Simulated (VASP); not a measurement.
# LiMgCl2 in VASP: a series of runs

The runs below take LiMgCl2 through single point, relaxation of cell and atoms, with PBE.

Everything below comes from runs of VASP 6.6.1. Logs are shortened: lines on timing, memory, paths and dates and some standing lists are left out, and cuts for length are marked.

### 1 The cell of the first run

Symmetry: P-4m2, No. 115, tetragonal system. The conventional cell has a = 4.843 Å, b = 4.843 Å, c = 4.094 Å, α = 90.00°, β = 90.00°, γ = 90.00°. Li (site symmetry -4m2) has 4 Cl at 2.61 Å within 3.4 Å. Mg (site symmetry -4m2) has 4 Cl at 2.65 Å within 3.5 Å. Within 3.4 Å of Cl (site symmetry 2mm) lie 2 Li at 2.61 Å and 2 Mg at 2.65 Å.

The cell was built from a structure type or drawn by symmetry, and may not be a known phase.

### 2 Single point, PBE

INCAR reads:

```
PREC = Accurate ; ENCUT = 520
EDIFF = 1E-6 ; ISMEAR = 0
SIGMA = 0.1 ; LREAL = False
LASPH = True ; NELM = 100
ALGO = Normal ; ISIF = 2
LWAVE = False ; LCHARG = True
GGA = PE ; LELF = True
LVHAR = True ; NBANDS = 18
```

KPOINTS reads:

```
regular mesh
0
Gamma
  10 10 12
```

POSCAR reads:

```
LiMgCl2
1.0
    4.8427317361      0.0000000000      0.0000000000
    0.0000000000      4.8427317361      0.0000000000
    0.0000000000      0.0000000000      4.0939730935
Li Mg Cl
1 1 2
Direct
    0.5000000000      0.5000000000      0.5000000000
    0.0000000000      0.0000000000      0.0000000000
    0.0000000000      0.5000000000      0.2601891064
    0.5000000000      0.0000000000      0.7398108936
```

Potentials or basis: VASP PAW PBE potentials, release 64 (Li_sv, Mg, Cl).

Launch:

```console
$ cat potpaw_PBE.64/Li_sv/POTCAR potpaw_PBE.64/Mg/POTCAR potpaw_PBE.64/Cl/POTCAR > POTCAR
$ mpirun -np 1 vasp_std > vasp.out
```

OUTCAR:

```text
PREC = Accurate
   ENCUT = 520
   EDIFF = 1E-6
   ISMEAR = 0
   LREAL = False
   LASPH = True
   NELM = 100
   ISIF = 2
   GGA = PE

 ion  position               nearest neighbor table
   1  0.500  0.500  0.500-   3 2.61   4 2.61   4 2.61   3 2.61
   2  0.000  0.000  0.000-   3 2.65   4 2.65   3 2.65   4 2.65
   3  0.000  0.500  0.260-   1 2.61   1 2.61   2 2.65   2 2.65
   4  0.500  0.000  0.740-   1 2.61   1 2.61   2 2.65   2 2.65

  LATTYP: Found a simple tetragonal cell.
 ALAT       =     4.8427317361
 C/A-ratio  =     0.8453850671

  Lattice vectors:

 A1 = (   4.8427317361,   0.0000000000,   0.0000000000)
 A2 = (   0.0000000000,   4.8427317361,   0.0000000000)
 A3 = (   0.0000000000,   0.0000000000,   4.0939730935)

Analysis of symmetry for initial positions (statically):
=====================================================================
 Subroutine PRICEL returns:
 Original cell was already a primitive cell.

 Routine SETGRP: Setting up the symmetry group for a
 simple tetragonal supercell.

 Subroutine GETGRP returns: Found  8 space group operations
 (whereof  8 operations were pure point group operations)
 out of a pool of 16 trial point group operations.

The static configuration has the point symmetry D_2d.

Analysis of symmetry for dynamics (positions and initial velocities):
=====================================================================
 Subroutine PRICEL returns:
 Original cell was already a primitive cell.

 Routine SETGRP: Setting up the symmetry group for a
 simple tetragonal supercell.

 Subroutine GETGRP returns: Found  8 space group operations
 (whereof  8 operations were pure point group operations)
 out of a pool of 16 trial point group operations.

The dynamic configuration has the point symmetry D_2d.

 Subroutine INISYM returns: Found  8 space group operations
 (whereof  8 operations are pure point group operations),
 and found     1 'primitive' translations

----------------------------------------------------------------------------------------

                                     Primitive cell

  volume of cell :      96.0121

  direct lattice vectors                    reciprocal lattice vectors
     4.842731736  0.000000000  0.000000000     0.206495023  0.000000000  0.000000000
     0.000000000  4.842731736  0.000000000     0.000000000  0.206495023  0.000000000
     0.000000000  0.000000000  4.093973093     0.000000000  0.000000000  0.244261498

  length of vectors
     4.842731736  4.842731736  4.093973093     0.206495023  0.206495023  0.244261498

  position of ions in fractional coordinates (direct lattice)
     0.500000000  0.500000000  0.500000000
     0.000000000  0.000000000  0.000000000
     0.000000000  0.500000000  0.260189106
     0.500000000  0.000000000  0.739810894

  ion indices of the primitive-cell ions
   primitive index   ion index
                 1           1
                 2           2
                 3           3
                 4           4

----------------------------------------------------------------------------------------

 KPOINTS: regular mesh

Automatic generation of k-mesh.
 Grid dimensions read from file:
 generate k-points for:   10   10   12

 Generating k-lattice:

  Cartesian coordinates                     Fractional coordinates (reciprocal lattice)
     0.020649502  0.000000000  0.000000000     0.100000000  0.000000000  0.000000000
     0.000000000  0.020649502  0.000000000     0.000000000  0.100000000  0.000000000
     0.000000000  0.000000000  0.020355125     0.000000000  0.000000000  0.083333333

  Length of vectors
     0.020649502  0.020649502  0.020355125

  Shift w.r.t. Gamma in fractional coordinates (k-lattice)
     0.000000000  0.000000000  0.000000000

 Subroutine IBZKPT returns following result:
 ===========================================

 Found    147 irreducible k-points:

 Following reciprocal coordinates:
            Coordinates               Weight
  0.000000  0.000000  0.000000      1.000000
  0.100000  0.000000  0.000000      4.000000
  0.200000  0.000000  0.000000      4.000000
  0.300000  0.000000  0.000000      4.000000
  0.400000  0.000000  0.000000      4.000000
  0.500000  0.000000  0.000000      2.000000
[... 16 lines left out ...]
  0.100000  0.000000  0.083333      8.000000
  0.200000  0.000000  0.083333      8.000000
 [... further k-points ...]
   k-points           NKPTS =    147   k-points in BZ     NKDIM =    147   number of bands    NBANDS=     18
   number of dos      NEDOS =    301   number of ions     NIONS =      4
   total plane-waves  NPLWV =  38880
   dimension x,y,z NGX =    36 NGY =   36 NGZ =   30
   dimension x,y,z NGXF=    72 NGYF=   72 NGZF=   60
   ions per type =               1   1   2
   NGX,Y,Z   is equivalent  to a cutoff of  12.36, 12.36, 12.18 a.u.
   NGXF,Y,Z  is equivalent  to a cutoff of  24.72, 24.72, 24.36 a.u.
 SYSTEM =  unknown system
[... 103 lines left out ...]
      2     -13.8886      2.00000
      3     -13.6444      2.00000
      4      -3.0077      2.00000
      5      -2.7031      2.00000
      6      -2.2308      2.00000
[... 10 lines left out ...]
     17       9.7788      0.00000
     18      10.4545      0.00000

 k-point     5 :       0.4000    0.0000    0.0000
  band No.  band energies     occupation
      1     -45.1351      2.00000
      2     -13.8294      2.00000
      3     -13.6992      2.00000
      4      -3.0262      2.00000
      5      -2.5494      2.00000
      6      -2.4011      2.00000
[... 10 lines left out ...]
     17       9.7089      0.00000
     18      10.5937      0.00000

 k-point     6 :       0.5000    0.0000    0.0000
  band No.  band energies     occupation
      1     -45.1351      2.00000
      2     -13.7754      2.00000
      3     -13.7515      2.00000
      4      -3.0308      2.00000
      5      -2.4649      2.00000
      6      -2.4341      2.00000
[... 10 lines left out ...]
     17       9.6101      0.00000
     18       9.7754      0.00000

 k-point     7 :       0.1000    0.1000    0.0000
  band No.  band energies     occupation
      1     -45.1351      2.00000
      2     -13.9574      2.00000
      3     -13.5834      2.00000
      4      -3.0074      2.00000
      5      -2.8291      2.00000
      6      -1.9535      2.00000
[... 10 lines left out ...]
     17       9.8926      0.00000
     18      10.1737      0.00000

 k-point     8 :       0.2000    0.1000    0.0000
  band No.  band energies     occupation
      1     -45.1351      2.00000
      2     -13.9274      2.00000
      3     -13.6087      2.00000
      4      -3.0772      2.00000
      5      -2.7154      2.00000
      6      -2.1680      2.00000
[... 10 lines left out ...]
     17       9.8209      0.00000
     18      10.2806      0.00000
[... 229 lines left out ...]
     17       9.9607      0.00000
     18      10.0312      0.00000

 k-point    20 :       0.5000    0.4000    0.0000
  band No.  band energies     occupation
      1     -45.1351      2.00000
      2     -13.7480      2.00000
      3     -13.7457      2.00000
      4      -3.8076      2.00000
      5      -3.1051      2.00000
      6      -1.7765      2.00000
[... 10 lines left out ...]
     17       9.9675      0.00000
     18      10.0082      0.00000

 k-point    21 :       0.5000    0.5000    0.0000
  band No.  band energies     occupation
      1     -45.1351      2.00000
      2     -13.7451      2.00000
      3     -13.7451      2.00000
      4      -3.8606      2.00000
      5      -3.1421      2.00000
      6      -1.7351      2.00000
[... 10 lines left out ...]
     17       9.9116      0.00000
     18       9.9799      0.00000

 k-point    22 :       0.0000    0.0000    0.0833
  band No.  band energies     occupation
      1     -45.1351      2.00000
      2     -13.9674      2.00000
      3     -13.5677      2.00000
      4      -2.9073      2.00000
      5      -2.9073      2.00000
      6      -1.9661      2.00000
[... 10 lines left out ...]
     17       9.6946      0.00000
     18       9.6946      0.00000

 k-point    23 :       0.1000    0.0000    0.0833
  band No.  band energies     occupation
      1     -45.1351      2.00000
      2     -13.9568      2.00000
      3     -13.5765      2.00000
      4      -2.9245      2.00000
      5      -2.8810      2.00000
      6      -1.9548      2.00000
[... 10 lines left out ...]
     17       9.7247      0.00000
     18       9.8612      0.00000

 k-point    24 :       0.2000    0.0000    0.0833
  band No.  band energies     occupation
      1     -45.1351      2.00000
      2     -13.9265      2.00000
      3     -13.6023      2.00000
      4      -2.9661      2.00000
      5      -2.8043      2.00000
      6      -2.0525      2.00000
[... 10 lines left out ...]
     17      10.0629      0.00000
     18      10.1088      0.00000

 [... further k-points ...]

------------------------ aborting loop because EDIFF is reached ----------------------------------------

  FORCE on cell =-STRESS in cart. coord.  units (eV):
  Direction    XX          YY          ZZ          XY          YZ          ZX
  --------------------------------------------------------------------------------------
  -------------------------------------------------------------------------------------
  Total       -0.0694792     -0.0694792     -0.0518649      0.0000000      0.0000000      0.0000000
  in kB       -1.1594172     -1.1594172     -0.8654824      0.0000000      0.0000000      0.0000000
  external PRESSURE =      -1.0614389 kB  Pullay stress =       0.0000000 kB

 VOLUME and BASIS-vectors are now :
 -----------------------------------------------------------------------------
  energy-cutoff  :      520.00
  volume of cell :       96.01
      direct lattice vectors                 reciprocal lattice vectors
     4.842731736  0.000000000  0.000000000     0.206495023  0.000000000  0.000000000
     0.000000000  4.842731736  0.000000000     0.000000000  0.206495023  0.000000000
     0.000000000  0.000000000  4.093973093     0.000000000  0.000000000  0.244261498

 POSITION                                       TOTAL-FORCE (eV/Angst)
 -----------------------------------------------------------------------------------
      2.42137      2.42137      2.04699         0.000000     -0.000000      0.000000
      0.00000      0.00000      0.00000        -0.000000     -0.000000      0.000000
      0.00000      2.42137      1.06521        -0.000000     -0.000000     -0.004210
      2.42137      0.00000      3.02877        -0.000000      0.000000      0.004210
 -----------------------------------------------------------------------------------
    total drift:                                0.000000     -0.000000     -0.000000

  FREE ENERGIE OF THE ION-ELECTRON SYSTEM (eV)
  ---------------------------------------------------
  free  energy   TOTEN  =       -11.8263190202 eV

  energy  without entropy=      -11.8192027538  energy(sigma->0) =      -11.82276089
```

It took 3.5 min on 1 thread of AMD EPYC 7R43 (Zen 3), shared host; peak memory 0.33 GiB.

What came out:

```
Free energy            : -11.8263 eV
Largest force          : 0.004 eV/Å
Band gap on the k mesh : zero (an odd number of electrons rules out a gap without spin polarisation)
```

Forces on the atoms (eV/Å):
```
Li   0.000  0.000  0.000
Mg   0.000  0.000  0.000
Cl   0.000  0.000 -0.004
Cl   0.000  0.000  0.004
```

Levels at points of the mesh, in eV from the Fermi level:
| k point | band 5 | band 6 | band 7 | band 8 | band 9 | band 10 | band 11 | band 12 | band 13 | band 14 |
| --- | --- | --- | --- | --- | --- | --- | --- | --- | --- | --- |
| (0.00, 0.00, 0.00) | -7.05 | -6.03 | -5.81 | -5.81 | -5.29 | -2.10 | 0.94 | 1.61 | 4.46 | 5.31 |
| (0.50, 0.00, 0.00) | -6.59 | -6.56 | -6.37 | -5.69 | -5.63 | 0.02 | 1.60 | 2.73 | 3.03 | 4.12 |
| (0.50, 0.50, 0.00) | -7.26 | -5.86 | -5.64 | -5.64 | -5.63 | 0.86 | 0.86 | 1.99 | 3.94 | 4.33 |
| (0.00, 0.00, 0.50) | -6.54 | -6.45 | -6.45 | -6.26 | -6.26 | 0.56 | 0.83 | 1.90 | 3.57 | 3.58 |
| (0.50, 0.00, 0.50) | -7.16 | -6.40 | -6.21 | -5.80 | -5.67 | -0.40 | 1.15 | 2.48 | 2.80 | 2.94 |
| (0.50, 0.50, 0.50) | -6.78 | -6.56 | -6.56 | -6.45 | -6.41 | 1.59 | 1.99 | 2.51 | 3.34 | 3.34 |

Caveat: the cutoff is under 1.25 times the usual one of these potentials, so pressure, stress and relaxed cells hold a basis-set (Pulay) error; an odd number of electrons without spin polarisation forces a metal; a magnetic or distorted state may lie lower.

### 3 Relaxation of cell and atoms, PBE

INCAR reads:

```
SYSTEM = LiMgCl2
  ALGO = Normal
  EDIFF = 1E-6
  EDIFFG = -0.01
  ENCUT = 600
  GGA = PE
  IBRION = 2
  ISIF = 3
  ISMEAR = 0
  LASPH = .True.
  LCHARG = .False.
  LREAL = .False.
  LWAVE = .False.
  NELM = 100
  NSW = 100
  PREC = Accurate
  SIGMA = 0.1
```

KPOINTS reads:

```
k-points
0
Gamma
  10 10 12
  0 0 0
```

POSCAR is that of step 2.

Potentials or basis: VASP PAW PBE potentials, release 64 (Li_sv, Mg, Cl).

Launch:

```console
$ cat potpaw_PBE.64/Li_sv/POTCAR potpaw_PBE.64/Mg/POTCAR potpaw_PBE.64/Cl/POTCAR > POTCAR
$ mpirun -np 1 vasp_std > vasp.out
```

Run time: 4.5 min. Hardware: 1 thread of AMD EPYC 7R43 (Zen 3), shared host; peak memory 0.39 GiB.

The run converged. Its results:

```
Free energy                           : -11.8264 eV
Relaxed volume                        : 23.96 Å³/atom
Relaxed cell                          : a = 4.839 Å, b = 4.839 Å, c = 4.092 Å, α = 90.00°, β = 90.00°, γ = 90.00°
Space group after relaxing (to 0.1 Å) : P-4m2 (No. 115)
Energy gained by relaxing             : 0.0 meV/atom
Ionic steps                           : 2
Pressure after relaxing               : 0.0 GPa
Band gap on the k mesh                : zero (an odd number of electrons rules out a gap without spin polarisation)
```

Forces in eV/Å, atoms in the order of the input:
```
Li   0.000  0.000  0.000
Mg   0.000  0.000  0.000
Cl   0.000  0.000 -0.003
Cl   0.000  0.000  0.003
```

Final structure:
```
CELL_PARAMETERS angstrom
4.83920 0.00000 0.00000
0.00000 4.83920 0.00000
0.00000 0.00000 4.09196
ATOMIC_POSITIONS crystal
Li 0.50000 0.50000 0.50000
Mg 0.00000 0.00000 0.00000
Cl 0.00000 0.50000 0.26014
Cl 0.50000 0.00000 0.73986
```

Levels at points of the mesh, in eV from the Fermi level:
| k point | band 7 | band 8 | band 9 | band 10 | band 11 | band 12 |
| --- | --- | --- | --- | --- | --- | --- |
| (0.00, 0.00, 0.00) | -5.82 | -5.82 | -5.30 | -2.10 | 0.93 | 1.60 |
| (0.50, 0.00, 0.00) | -6.38 | -5.70 | -5.64 | 0.02 | 1.60 | 2.72 |
| (0.50, 0.50, 0.00) | -5.65 | -5.65 | -5.64 | 0.86 | 0.86 | 1.99 |
| (0.00, 0.00, 0.50) | -6.46 | -6.27 | -6.27 | 0.56 | 0.83 | 1.89 |
| (0.50, 0.00, 0.50) | -6.22 | -5.82 | -5.68 | -0.40 | 1.14 | 2.48 |
| (0.50, 0.50, 0.50) | -6.58 | -6.46 | -6.43 | 1.59 | 1.99 | 2.51 |

Caveat: the cutoff is under 1.25 times the usual one of these potentials, so pressure, stress and relaxed cells hold a basis-set (Pulay) error; an odd number of electrons without spin polarisation forces a metal; a magnetic or distorted state may lie lower.

### 4 Single point, PBE

INCAR reads:

```
SYSTEM = LiMgCl2
PREC     = Accurate       ! precision mode
ENCUT    = 520            ! plane-wave cutoff, eV
EDIFF    = 1E-6           ! SCF threshold, eV
ISMEAR   = 0              ! smearing method
SIGMA    = 0.2            ! smearing width, eV
LREAL    = .FALSE.        ! projectors in reciprocal space
LASPH    = .TRUE.         ! aspherical terms in the spheres
NELM     = 100            ! most SCF steps
ALGO     = Normal         ! electronic algorithm
ISIF     = 2              ! what is computed and relaxed
LWAVE    = .FALSE.        ! write WAVECAR
LCHARG   = .FALSE.        ! write CHGCAR
GGA      = PE             ! functional
NBANDS   = 29             ! bands
```

KPOINTS reads:

```
regular mesh
0
G
  6 4 2
  0 0 0
```

POSCAR reads:

```
LiMgCl2
1.0
   -0.0065541887     -0.0017136505      4.1987742527
    4.8328606157     -0.0077596176     -0.0096547781
   -0.0175178681      9.5699665650     -0.0043017206
Li Mg Cl
2 2 4
Direct
    0.4992344550      0.4982981144      0.2494828237
    0.4997790924      0.4976111973      0.7490529540
   -0.0047814066     -0.0006463984      0.0002975257
   -0.0026904680      0.0027596743      0.5001654716
    0.2640493159      0.0000378690      0.2511002158
    0.2641411787      0.0002962113      0.7494725112
    0.7378372891      0.4989677794      0.0004217176
    0.7424305435      0.5026755528      0.5000067802
```

Launch:

```console
$ cat potpaw_PBE.64/Li_sv/POTCAR potpaw_PBE.64/Mg/POTCAR potpaw_PBE.64/Cl/POTCAR > POTCAR
$ mpirun -np 1 vasp_std > vasp.out
```

Wall time 3.1 min (1 thread of AMD EPYC 7R43 (Zen 3), shared host); peak memory 0.31 GiB.

The run converged. Its results:

```
Free energy            : -23.7181 eV
Largest force          : 0.010 eV/Å
Band gap on the k mesh : zero (bands 19 and 20 overlap by 1.75 eV)
```

Forces on the atoms (eV/Å):
```
Li   0.004  0.000  0.002
Li   0.006  0.008  0.001
Mg  -0.001 -0.003  0.000
Mg  -0.007  0.000 -0.004
Cl   0.000  0.002 -0.005
Cl  -0.001 -0.004 -0.005
Cl  -0.001 -0.002  0.006
Cl  -0.001 -0.001  0.005
```

Levels at points of the mesh, in eV from the Fermi level:
| k point | band 15 | band 16 | band 17 | band 18 | band 19 | band 20 | band 21 | band 22 | band 23 | band 24 |
| --- | --- | --- | --- | --- | --- | --- | --- | --- | --- | --- |
| (0.00, 0.00, 0.00) | -5.84 | -5.81 | -5.75 | -5.39 | -2.10 | 0.03 | 1.01 | 1.40 | 1.54 | 2.60 |
| (0.50, 0.00, 0.00) | -6.29 | -6.24 | -5.82 | -5.70 | -0.46 | 0.43 | 0.79 | 1.17 | 1.92 | 2.48 |
| (0.00, 0.50, 0.00) | -5.76 | -5.75 | -5.74 | -5.69 | 0.00 | 0.76 | 0.80 | 1.54 | 1.99 | 2.58 |
| (0.50, 0.50, 0.00) | -6.42 | -6.25 | -5.82 | -5.68 | -0.39 | 1.15 | 1.52 | 2.12 | 2.49 | 2.56 |
| (0.00, 0.00, 0.50) | -6.03 | -6.02 | -5.50 | -5.50 | -1.19 | -1.16 | 1.43 | 1.44 | 1.85 | 1.86 |
| (0.50, 0.00, 0.50) | -6.01 | -6.00 | -5.93 | -5.93 | -0.01 | 0.00 | 1.12 | 1.13 | 2.03 | 2.05 |
| (0.00, 0.50, 0.50) | -5.78 | -5.78 | -5.76 | -5.73 | 0.45 | 0.47 | 1.16 | 1.17 | 2.12 | 2.14 |
| (0.50, 0.50, 0.50) | -6.09 | -6.09 | -5.94 | -5.94 | 0.51 | 0.55 | 1.73 | 1.76 | 2.00 | 2.01 |

Caveat: the cutoff is under 1.25 times the usual one of these potentials, so pressure, stress and relaxed cells hold a basis-set (Pulay) error.

### 5 Summary

| task | cell | k mesh | cutoff (eV) | smearing | gap on the mesh (eV) |
| --- | --- | --- | --- | --- | --- |
| single point | a = 4.843, b = 4.843, c = 4.094 Å, 4 atoms, atomic positions A | 10 × 10 × 12 | 520 | gaussian 0.1 eV | none |
| relaxation of cell and atoms | relaxed from a = 4.843, b = 4.843, c = 4.094 Å, 4 atoms, atomic positions A | 10 × 10 × 12 | 600 | gaussian 0.1 eV | none |
| single point | a = 4.199, b = 4.833, c = 9.570 Å, angles 90.2, 90.0, 90.2°, 8 atoms, atomic positions B | 6 × 4 × 2 | 520 | gaussian 0.2 eV | none |

Alike in all rows: level PBE; potentials or basis VASP PAW PBE potentials, release 64 (Li_sv, Mg, Cl); no spin polarisation.

Caveats: the cutoff is under 1.25 times the usual one of these potentials, so pressure, stress and relaxed cells hold a basis-set (Pulay) error; an odd number of electrons without spin polarisation forces a metal (at least some runs); a magnetic or distorted state may lie lower (at least some runs).

Total energies depend on the potentials used, so only differences within one code and one set of settings carry meaning.
